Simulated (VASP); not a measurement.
**Hf4H3: relaxation of cell and atoms with PBE**

Crystal: Hf4H3.

```
Hf H
1.0
     4.72904    0.00000    0.00000
    -2.36452    4.09547    0.00000
     0.00000    0.00000    6.38994
Hf H
4 3
Cartesian
  2.3645 0.0000 0.0000
  -1.1823 2.0477 0.0000
  1.1823 2.0477 0.0000
  0.0000 0.0000 3.1950
  0.0000 0.0000 5.0529
  0.0000 0.0000 1.3370
  0.0000 0.0000 0.0000
```

The cell was generated, and may not be a known phase.

```json
{"Program": "VASP 6.6.1", "Task": "relaxation of cell and atoms", "Functional": "PBE", "Potentials or basis": "VASP PAW PBE potentials, release 64 (Hf_pv, H)", "Cutoff": "500 eV", "k mesh": "4 × 4 × 3", "Occupations": "gaussian, width 0.2 eV", "Spin": "no spin polarisation", "Dipole correction": "no", "Further INCAR settings": "ALGO = Normal; EDIFF = 1e-07; IBRION = 2; EDIFFG = -0.08; NSW = 36; ISIF = 3"}
```

```yaml
Relaxed_volume: 19.63 Å³/atom
Relaxed_cell: a = 5.517 Å, b = 5.517 Å, c = 5.212 Å, α = 90.00°, β = 90.00°, γ = 120.00°
Space_group_after_relaxing_to_0.1_Å: P6/mmm (No. 191)
Energy_gained_by_relaxing: 681.2 meV/atom
Ionic_steps: 12
Pressure_after_relaxing: 0.0 GPa
Largest_force_after_relaxing: 0.005 eV/Å
Band_gap_on_the_k_mesh: zero (an odd number of electrons rules out a gap without spin polarisation)
```

Forces in eV/Å, atoms in the order of the input:
```
Hf   0.000  0.000  0.000
Hf   0.000  0.000  0.000
Hf   0.000  0.000  0.000
Hf   0.000  0.000  0.000
H    0.000  0.000  0.005
H    0.000  0.000 -0.005
H    0.000  0.000  0.000
```

Step by step:
```
step  energy change (eV)  largest force (eV/Å)  pressure (GPa)  volume (Å³)
   1              0.0000                0.6269           19.93       123.76
   2             -3.0781                1.6195           -4.52       165.31
   3             -3.0908                1.4879           -2.85       158.04
   4             -3.0997                1.5329           -3.45       160.34
   5             -3.8148                2.1193           -3.21       152.86
   6             -4.0562                3.1699            4.32       129.25
   7             -4.4703                2.2705           -1.88       144.03
   8             -4.7143                0.7966            0.37       136.73
   9             -4.7188                1.0238            0.08       137.47
  10             -4.6378                2.2856            0.43       136.49
  11             -4.7550                0.1503            0.11       137.12
  12             -4.7683                0.0051           -0.04       137.39
```

Final structure:
```cif
data_structure
_symmetry_space_group_name_H-M 'P 1'
_symmetry_Int_Tables_number 1
_cell_length_a 5.5172
_cell_length_b 5.5172
_cell_length_c 5.2119
_cell_angle_alpha 90.000
_cell_angle_beta 90.000
_cell_angle_gamma 120.000
_cell_volume 137.39
loop_
_atom_site_label
_atom_site_type_symbol
_atom_site_fract_x
_atom_site_fract_y
_atom_site_fract_z
_atom_site_occupancy
Hf1 Hf 0.50000 0.00000 0.00000 1
Hf2 Hf 0.00000 0.50000 0.00000 1
Hf3 Hf 0.50000 0.50000 0.00000 1
Hf4 Hf 0.00000 0.00000 0.50000 1
H1 H 0.00000 0.00000 0.83258 1
H2 H 0.00000 0.00000 0.16742 1
H3 H 0.00000 0.00000 0.00000 1
```

Levels at points of the mesh, in eV from the Fermi level:
```
           k point  band 17  band 18  band 19  band 20  band 21  band 22  band 23  band 24  band 25
(0.00, 0.00, 0.00)    -1.81    -1.81    -1.37    -1.01    -1.01     0.37     0.51     0.51     1.62
(0.50, 0.00, 0.00)    -0.96    -0.82    -0.63    -0.49    -0.36    -0.19     0.43     0.84     1.01
```

Run time: 7.7 min on 1 thread of Intel(R) Xeon(R) Processor (Emerald Rapids), on a shared host, peak memory 0.25 GiB.

Caveat: the k points lie up to 0.40 Å⁻¹ apart in the final cell, too coarse for converged energies and pressures of a metal; a cell axis changed by over 15 % at a fixed basis, so the end point is rough; spin-orbit coupling is left out, which moves the levels of the heavy elements; an odd number of electrons without spin polarisation forces a metal; a magnetic or distorted state may lie lower.
